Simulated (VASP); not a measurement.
# BeTe (R3m) in VASP: notebook

Aim: see how the results for BeTe move with the level of theory and the settings. Levels: PBE, r2SCAN. Tasks: single point.

All numbers are computed with VASP 6.6.1; they aren't measurements. Logs are shortened: lines on timing, memory, paths and dates and some standing lists are left out, and cuts for length are marked.

## 1. The cell of the first run

It takes space group R3m (No. 160, trigonal). The conventional cell has a = 3.920 Å, b = 3.920 Å, c = 9.874 Å, α = 90.00°, β = 90.00°, γ = 120.00°. Within 3.2 Å of Be (site symmetry 3m) lie 4 Te at 2.42 to 2.45 Å. Te (site symmetry 3m) has 4 Be at 2.42 to 2.45 Å within 3.2 Å.

## 2. Single point, PBE (epitaxial 111 strain -2.0%)

INCAR

```
SYSTEM = BeTe
PREC = Accurate ; ENCUT = 520
EDIFF = 1E-6 ; ISMEAR = -1
SIGMA = 0.02 ; LREAL = .False.
LASPH = .True. ; NELM = 80
ALGO = Normal ; ISIF = 2
LWAVE = .False. ; LCHARG = .False.
GGA = PE ; NBANDS = 11
```

KPOINTS

```
Automatic mesh
0
Gamma
  8 8 8
  0 0 0
```

POSCAR

```
BeTe
1.0
    0.0522978644      2.8243490173      2.8243490173
    2.8243490173      0.0522978644      2.8243490173
    2.8243490173      2.8243490173      0.0522978644
Be Te
1 1
Direct
    0.0010866165      0.0010866165      0.0010866165
    0.2489133835      0.2489133835      0.2489133835
```

Potentials or basis: VASP PAW PBE potentials, release 64 (Be, Te).

Run with:

```console
$ cat potpaw_PBE.64/Be/POTCAR potpaw_PBE.64/Te/POTCAR > POTCAR
$ mpirun -np 1 vasp_std > vasp.out
```

OUTCAR:

```text
SYSTEM = BeTe
   PREC = Accurate
   ENCUT = 520
   EDIFF = 1E-6
   ISMEAR = -1
   LREAL = .False.
   LASPH = .True.
   NELM = 80
   ISIF = 2
   GGA = PE

 ion  position               nearest neighbor table
   1  0.001  0.001  0.001-   2 2.42   2 2.42   2 2.42   2 2.45
   2  0.249  0.249  0.249-   1 2.42   1 2.42   1 2.42   1 2.45

  LATTYP: Found a trigonal (rhomboedric) cell.
 ALAT       =     3.9945750474
 COS(alpha) =     0.5184279083

  Lattice vectors:

 A1 = (   0.0522978644,   2.8243490173,   2.8243490173)
 A2 = (   2.8243490173,   0.0522978644,   2.8243490173)
 A3 = (   2.8243490173,   2.8243490173,   0.0522978644)

Analysis of symmetry for initial positions (statically):
=====================================================================
 Subroutine PRICEL returns:
 Original cell was already a primitive cell.

 Routine SETGRP: Setting up the symmetry group for a
 trigonal (rhombohedral) supercell.

 Subroutine GETGRP returns: Found  6 space group operations
 (whereof  6 operations were pure point group operations)
 out of a pool of 12 trial point group operations.

The static configuration has the point symmetry C_3v.

Analysis of symmetry for dynamics (positions and initial velocities):
=====================================================================
 Subroutine PRICEL returns:
 Original cell was already a primitive cell.

 Routine SETGRP: Setting up the symmetry group for a
 trigonal (rhombohedral) supercell.

 Subroutine GETGRP returns: Found  6 space group operations
 (whereof  6 operations were pure point group operations)
 out of a pool of 12 trial point group operations.

The dynamic configuration has the point symmetry C_3v.

 Subroutine INISYM returns: Found  6 space group operations
 (whereof  6 operations are pure point group operations),
 and found     1 'primitive' translations

----------------------------------------------------------------------------------------

                                     Primitive cell

  volume of cell :      43.8080

  direct lattice vectors                    reciprocal lattice vectors
     0.052297864  2.824349017  2.824349017    -0.182026486  0.178717218  0.178717218
     2.824349017  0.052297864  2.824349017     0.178717218 -0.182026486  0.178717218
     2.824349017  2.824349017  0.052297864     0.178717218  0.178717218 -0.182026486

  length of vectors
     3.994575047  3.994575047  3.994575047     0.311469628  0.311469628  0.311469628

  position of ions in fractional coordinates (direct lattice)
     0.001086616  0.001086616  0.001086616
     0.248913384  0.248913384  0.248913384

  ion indices of the primitive-cell ions
   primitive index   ion index
                 1           1
                 2           2

----------------------------------------------------------------------------------------

 KPOINTS: Automatic mesh

Automatic generation of k-mesh.
 Grid dimensions read from file:
 generate k-points for:    8    8    8

 Generating k-lattice:

  Cartesian coordinates                     Fractional coordinates (reciprocal lattice)
    -0.022753311  0.022339652  0.022339652     0.125000000  0.000000000  0.000000000
     0.022339652 -0.022753311  0.022339652     0.000000000  0.125000000  0.000000000
     0.022339652  0.022339652 -0.022753311     0.000000000  0.000000000  0.125000000

  Length of vectors
     0.038933704  0.038933704  0.038933704

  Shift w.r.t. Gamma in fractional coordinates (k-lattice)
     0.000000000  0.000000000  0.000000000

 Subroutine IBZKPT returns following result:
 ===========================================

 Found     65 irreducible k-points:

 Following reciprocal coordinates:
            Coordinates               Weight
  0.000000  0.000000  0.000000      1.000000
  0.125000  0.000000  0.000000      6.000000
  0.250000  0.000000  0.000000      6.000000
  0.375000  0.000000  0.000000      6.000000
  0.500000  0.000000  0.000000      3.000000
  0.125000  0.125000  0.000000      6.000000
[... 16 lines left out ...]
  0.250000  0.125000  0.125000      6.000000
[... 50 lines left out ...]
      1      -6.5272      2.00000
      2       1.9699      2.00000
      3       4.5062      2.00000
      4       4.6519      2.00000
      5       8.5997      0.00000
      6       9.6931      0.00000
      7       9.8774      0.00000
      8      12.4647      0.00000
      9      14.1591      0.00000
     10      14.4501      0.00000
     11      14.5029      0.00000

 k-point     4 :       0.3750    0.0000    0.0000
  band No.  band energies     occupation
      1      -5.9746      2.00000
      2       0.3247      2.00000
      3       4.1736      2.00000
      4       4.2845      2.00000
      5       8.4254      0.00000
      6       9.8347      0.00000
      7       9.9728      0.00000
      8      13.1416      0.00000
      9      14.9332      0.00000
     10      15.5025      0.00000
     11      15.6720      0.00000

 k-point     5 :       0.5000    0.0000    0.0000
  band No.  band energies     occupation
      1      -5.6820      2.00000
      2      -0.3437      2.00000
      3       4.0551      2.00000
      4       4.1529      2.00000
      5       8.3620      0.00000
      6       9.7989      0.00000
      7       9.9286      0.00000
      8      13.0825      0.00000
      9      16.1627      0.00000
     10      16.8648      0.00000
     11      17.2113      0.00000
[... 211 lines left out ...]
 k-point    21 :       0.5000    0.5000    0.0000
  band No.  band energies     occupation
      1      -5.2043      2.00000
      2       0.0947      2.00000
      3       2.4946      2.00000
      4       2.7076      2.00000
      5       7.2184      0.00000
      6       7.9782      0.00000
      7      15.0762      0.00000
      8      15.1456      0.00000
      9      17.0035      0.00000
     10      18.4155      0.00000
     11      18.7986      0.00000

 k-point    22 :       0.1250    0.1250    0.1250
  band No.  band energies     occupation
      1      -6.9690      2.00000
      2       3.8116      2.00000
      3       5.1690      2.00000
      4       5.1690      2.00000
      5       9.0108      0.00000
      6       9.3312      0.00000
      7       9.3312      0.00000
      8      10.3397      0.00000
      9      14.0475      0.00000
     10      14.7304      0.00000
     11      14.7304      0.00000

 k-point    23 :       0.2500    0.1250    0.1250
  band No.  band energies     occupation
      1      -6.7286      2.00000
      2       2.9480      2.00000
      3       3.9812      2.00000
      4       5.1034      2.00000
      5       9.3879      0.00000
      6       9.4578      0.00000
      7       9.8236      0.00000
      8      11.3534      0.00000
      9      13.7491      0.00000
     10      14.3930      0.00000
     11      15.1853      0.00000

 k-point    24 :       0.3750    0.1250    0.1250
  band No.  band energies     occupation
      1      -6.2505      2.00000
      2       1.4195      2.00000
      3       3.2503      2.00000
      4       4.6200      2.00000
      5       9.2398      0.00000
      6       9.9974      0.00000
      7      10.2352      0.00000
      8      12.3651      0.00000
      9      13.8370      0.00000
     10      15.0226      0.00000
     11      16.1385      0.00000

 [... further k-points ...]
[... 5 lines left out ...]
  --------------------------------------------------------------------------------------
  -------------------------------------------------------------------------------------
  Total        0.6499283      0.6499283      0.6499283     -0.2747387     -0.2747387     -0.2747387
  in kB       23.7696535     23.7696535     23.7696535    -10.0479445    -10.0479445    -10.0479445
  external PRESSURE =      23.7696535 kB  Pullay stress =       0.0000000 kB

 VOLUME and BASIS-vectors are now :
 -----------------------------------------------------------------------------
  energy-cutoff  :      520.00
  volume of cell :       43.81
      direct lattice vectors                 reciprocal lattice vectors
     0.052297864  2.824349017  2.824349017    -0.182026486  0.178717218  0.178717218
     2.824349017  0.052297864  2.824349017     0.178717218 -0.182026486  0.178717218
     2.824349017  2.824349017  0.052297864     0.178717218  0.178717218 -0.182026486

 POSITION                                       TOTAL-FORCE (eV/Angst)
 -----------------------------------------------------------------------------------
      0.00619      0.00619      0.00619         0.005556      0.005556      0.005556
      1.41905      1.41905      1.41905        -0.005556     -0.005556     -0.005556
 -----------------------------------------------------------------------------------
    total drift:                                0.000045      0.000045      0.000044

  FREE ENERGIE OF THE ION-ELECTRON SYSTEM (eV)
  ---------------------------------------------------
  free  energy   TOTEN  =        -7.6046817595 eV

  energy  without entropy=       -7.6046817595  energy(sigma->0) =       -7.60468176
```

It took 18 s on 1 thread of Intel Xeon Platinum 8559C (Emerald Rapids), shared host; peak memory 0.18 GiB.

Results:

```
Free energy            : -7.6047 eV
Pressure               : 2.4 GPa
Largest force          : 0.010 eV/Å
Band gap on the k mesh : 1.82 eV (least direct gap 3.24 eV)
```

Forces in eV/Å, atoms in the order of the input:
```
Be   0.006  0.006  0.006
Te  -0.006 -0.006 -0.006
```

Levels at points of the mesh, in eV from the valence-band top:
```
           k point  band 2  band 3  band 4  band 5  band 6  band 7
(0.00, 0.00, 0.00)   -0.24    0.00    0.00    3.24    3.61    3.61
(0.50, 0.00, 0.00)   -5.74   -1.34   -1.24    2.97    4.40    4.53
(0.50, 0.50, 0.00)   -5.30   -2.90   -2.69    1.82    2.58    9.68
(0.50, 0.50, 0.50)   -5.77   -1.10   -1.10    3.28    4.61    4.61
```

Caveat: the cell differs from its parent crystal (epitaxial 111 strain -2.0%); spin-orbit coupling is left out, which moves the levels of the heavy elements. A k mesh can miss the band edges.

## 3. Single point, r2SCAN (epitaxial 111 strain -3.0%)

POSCAR

```
BeTe
1.0
    0.0786808171      2.8224457338      2.8224457338
    2.8224457338      0.0786808171      2.8224457338
    2.8224457338      2.8224457338      0.0786808171
Be Te
1 1
Direct
    0.0016841411      0.0016841411      0.0016841411
    0.2483158589      0.2483158589      0.2483158589
```

INCAR.step1

```
SYSTEM = BeTe
PREC = Accurate
ENCUT = 520
ISMEAR = 0
SIGMA = 0.01
LREAL = .FALSE.
LASPH = .TRUE.
NELM = 100
NBANDS = 11
GGA = PE
ALGO = Normal
EDIFF = 1E-4
LWAVE = .TRUE.
LCHARG = .FALSE.
```

INCAR.step2

```
SYSTEM = BeTe
PREC = Accurate
ENCUT = 520
EDIFF = 1E-6
ISMEAR = 0
SIGMA = 0.01
LREAL = .FALSE.
LASPH = .TRUE.
NELM = 100
ALGO = Normal
ISIF = 2
LWAVE = .FALSE.
LCHARG = .TRUE.
METAGGA = R2SCAN
LMIXTAU = .TRUE.
LELF = .TRUE.
LVHAR = .TRUE.
NBANDS = 11
ISTART = 1
```

KPOINTS

```
Automatic mesh
0
G
  8 8 8
  0 0 0
```

Potentials or basis: VASP PAW PBE potentials, release 64 (Be, Te).

Run with:

```console
$ cat potpaw_PBE.64/Be/POTCAR potpaw_PBE.64/Te/POTCAR > POTCAR
$ cp INCAR.step1 INCAR
$ mpirun -np 1 vasp_std > vasp.out
$ cp INCAR.step2 INCAR
$ mpirun -np 1 vasp_std > vasp.out
```

Run time: 66 s. Hardware: 1 thread of Intel Xeon Platinum 8559C (Emerald Rapids), shared host; peak memory 0.18 GiB.

Results (log left out):

* Free energy: -30.6427 eV
* Pressure: 3.5 GPa
* Largest force: 0.004 eV/Å
* Band gap on the k mesh: 2.05 eV (least direct gap 3.43 eV)

Forces on the atoms (eV/Å):
```
Be   0.002  0.002  0.002
Te  -0.002 -0.002 -0.002
```

Stress tensor (GPa, compression positive):
```
 3.48 -1.64 -1.64
-1.64  3.48 -1.64
-1.64 -1.64  3.48
```

Levels at points of the mesh, in eV from the valence-band top:
```
           k point  band 2  band 3  band 4  band 5  band 6  band 7
(0.00, 0.00, 0.00)   -0.41    0.00    0.00    3.43    3.99    3.99
(0.50, 0.00, 0.00)   -6.14   -1.53   -1.36    3.38    4.71    4.90
(0.50, 0.50, 0.00)   -5.69   -3.19   -2.85    2.05    2.86   10.54
(0.50, 0.50, 0.50)   -6.18   -1.13   -1.13    3.90    5.03    5.03
```

Caveat: the cell differs from its parent crystal (epitaxial 111 strain -3.0%); the cell stands under pressure; the PAW data sets were made with another functional, which shifts forces and pressure a little; spin-orbit coupling is left out, which moves the levels of the heavy elements. A k mesh can miss the band edges.

## 4. Single point, r2SCAN (epitaxial 111 strain -2.0%)

POSCAR

```
BeTe
1.0
    0.0522978644      2.8243490173      2.8243490173
    2.8243490173      0.0522978644      2.8243490173
    2.8243490173      2.8243490173      0.0522978644
Be Te
1 1
Direct
    0.0010866165      0.0010866165      0.0010866165
    0.2489133835      0.2489133835      0.2489133835
```

INCAR.step1

```
SYSTEM = BeTe
PREC     = Accurate       ! precision mode
ENCUT    = 520            ! plane-wave cutoff, eV
ISMEAR   = 0              ! smearing method
SIGMA    = 0.01           ! smearing width, eV
LREAL    = .FALSE.        ! projectors in reciprocal space
LASPH    = .TRUE.         ! aspherical terms in the spheres
NELM     = 80             ! most SCF steps
NBANDS   = 11             ! bands
GGA      = PE             ! functional
ALGO     = Normal         ! electronic algorithm
EDIFF    = 1E-4           ! SCF threshold, eV
LWAVE    = .TRUE.         ! write WAVECAR
LCHARG   = .FALSE.        ! write CHGCAR
```

INCAR.step2

```
SYSTEM = BeTe
PREC     = Accurate       ! precision mode
ENCUT    = 520            ! plane-wave cutoff, eV
EDIFF    = 1E-6           ! SCF threshold, eV
ISMEAR   = 0              ! smearing method
SIGMA    = 0.01           ! smearing width, eV
LREAL    = .FALSE.        ! projectors in reciprocal space
LASPH    = .TRUE.         ! aspherical terms in the spheres
NELM     = 80             ! most SCF steps
ALGO     = Normal         ! electronic algorithm
ISIF     = 2              ! what is computed and relaxed
LWAVE    = .FALSE.        ! write WAVECAR
LCHARG   = .FALSE.        ! write CHGCAR
METAGGA  = R2SCAN         ! meta-GGA
LMIXTAU  = .TRUE.       
NBANDS   = 11             ! bands
ISTART   = 1
```

KPOINTS

```
regular mesh
0
G
  8 8 8
  0 0 0
```

Run with:

```console
$ cat potpaw_PBE.64/Be/POTCAR potpaw_PBE.64/Te/POTCAR > POTCAR
$ cp INCAR.step1 INCAR
$ mpirun -np 1 vasp_std > vasp.out
$ cp INCAR.step2 INCAR
$ mpirun -np 1 vasp_std > vasp.out
```

Wall time 60 s (1 thread of Intel Xeon Platinum 8559C (Emerald Rapids), shared host); peak memory 0.19 GiB.

It converged, with:

| Item | Value |
| --- | --- |
| Free energy | -30.6660 eV |
| Pressure | 2.3 GPa |
| Band gap on the k mesh | 2.18 eV (least direct gap 3.65 eV) |

Forces on the atoms (eV/Å):
```
Be   0.002  0.002  0.002
Te  -0.002 -0.002 -0.002
```

Stress tensor (GPa, compression positive):
```
 2.29 -1.05 -1.05
-1.05  2.29 -1.05
-1.05 -1.05  2.29
```

Levels at points of the mesh, in eV from the valence-band top:
```
           k point  band 2  band 3  band 4  band 5  band 6  band 7
(0.00, 0.00, 0.00)   -0.25    0.00    0.00    3.65    4.01    4.01
(0.50, 0.00, 0.00)   -5.97   -1.39   -1.29    3.43    4.82    4.95
(0.50, 0.50, 0.00)   -5.54   -3.01   -2.79    2.18    2.91   10.54
(0.50, 0.50, 0.50)   -6.00   -1.14   -1.14    3.77    5.03    5.03
```

Caveat: the cell differs from its parent crystal (epitaxial 111 strain -2.0%); the PAW data sets were made with another functional, which shifts forces and pressure a little; spin-orbit coupling is left out, which moves the levels of the heavy elements.

## 5. Single point, r2SCAN (epitaxial 111 strain -1.0%)

POSCAR

```
BeTe
1.0
    0.0260618416      2.8263992308      2.8263992308
    2.8263992308      0.0260618416      2.8263992308
    2.8263992308      2.8263992308      0.0260618416
Be Te
1 1
Direct
    0.0005241536      0.0005241536      0.0005241536
    0.2494758464      0.2494758464      0.2494758464
```

INCAR.step1

```
SYSTEM = BeTe
PREC     = Accurate       ! precision mode
ENCUT    = 520            ! plane-wave cutoff, eV
ISMEAR   = 0              ! smearing method
SIGMA    = 0.01           ! smearing width, eV
LREAL    = .False.        ! projectors in reciprocal space
LASPH    = .True.         ! aspherical terms in the spheres
NELM     = 60             ! most SCF steps
NBANDS   = 11             ! bands
GGA      = PE             ! functional
ALGO     = Normal         ! electronic algorithm
EDIFF    = 1E-4           ! SCF threshold, eV
LWAVE    = .True.         ! write WAVECAR
LCHARG   = .False.        ! write CHGCAR
```

INCAR.step2

```
SYSTEM = BeTe
PREC     = Accurate       ! precision mode
ENCUT    = 520            ! plane-wave cutoff, eV
EDIFF    = 1E-7           ! SCF threshold, eV
ISMEAR   = 0              ! smearing method
SIGMA    = 0.01           ! smearing width, eV
LREAL    = .False.        ! projectors in reciprocal space
LASPH    = .True.         ! aspherical terms in the spheres
NELM     = 60             ! most SCF steps
ALGO     = Normal         ! electronic algorithm
ISIF     = 2              ! what is computed and relaxed
LWAVE    = .False.        ! write WAVECAR
LCHARG   = .True.         ! write CHGCAR
METAGGA  = R2SCAN         ! meta-GGA
LMIXTAU  = .True.       
LELF     = .True.         ! ELF
LVHAR    = .True.       
NBANDS   = 11             ! bands
ISTART   = 1
```

KPOINTS

```
regular mesh
0
Gamma
  8 8 8
  0 0 0
```

Run with:

```console
$ cat potpaw_PBE.64/Be/POTCAR potpaw_PBE.64/Te/POTCAR > POTCAR
$ cp INCAR.step1 INCAR
$ mpirun -np 1 vasp_std > vasp.out
$ cp INCAR.step2 INCAR
$ mpirun -np 1 vasp_std > vasp.out
```

Wall time 76 s (1 thread of Intel Xeon Platinum 8559C (Emerald Rapids), shared host); peak memory 0.19 GiB.

It converged, with:

* Free energy: -30.6799 eV
* Pressure: 1.2 GPa
* Band gap on the k mesh: 2.28 eV (least direct gap 3.86 eV)

Stress tensor (GPa, compression positive):
```
 1.19 -0.50 -0.50
-0.50  1.19 -0.50
-0.50 -0.50  1.19
```

Levels at points of the mesh, in eV from the valence-band top:
```tsv
k point	band 1	band 2	band 3	band 4	band 5	band 6	band 7	band 8
(0.00, 0.00, 0.00)	-12.85	-0.12	0.00	0.00	3.86	4.02	4.02	4.52
(0.50, 0.00, 0.00)	-11.38	-5.82	-1.26	-1.22	3.48	4.92	4.99	8.41
(0.50, 0.50, 0.00)	-10.86	-5.40	-2.85	-2.74	2.28	2.95	10.52	10.57
(0.50, 0.50, 0.50)	-11.45	-5.83	-1.14	-1.14	3.64	5.03	5.03	8.51
```

Caveat: the cell differs from its parent crystal (epitaxial 111 strain -1.0%); the PAW data sets were made with another functional, which shifts forces and pressure a little; spin-orbit coupling is left out, which moves the levels of the heavy elements.

## 6. Summary

| level | cell | smearing | gap on the mesh (eV) | pressure (GPa) |
| --- | --- | --- | --- | --- |
| PBE | a = 3.995 Å, angles 58.8°, 2 atoms | fermi-dirac 0.02 eV | 1.82 | 2.4 |
| r2SCAN | a = 3.992 Å, angles 58.2°, 2 atoms | gaussian 0.01 eV | 2.05 | 3.5 |
| r2SCAN | a = 3.995 Å, angles 58.8°, 2 atoms | gaussian 0.01 eV | 2.18 | 2.3 |
| r2SCAN | a = 3.997 Å, angles 59.4°, 2 atoms | gaussian 0.01 eV | 2.28 | 1.2 |

Alike in all rows: task single point; potentials or basis VASP PAW PBE potentials, release 64 (Be, Te); no spin polarisation; k mesh 8 × 8 × 8; cutoff (eV) 520.

Caveats: spin-orbit coupling is left out, which moves the levels of the heavy elements; the PAW data sets were made with another functional, which shifts forces and pressure a little (at least some runs); the cell stands under pressure (at least some runs).

Total energies depend on the potentials used, so only differences within one code and one set of settings carry meaning.
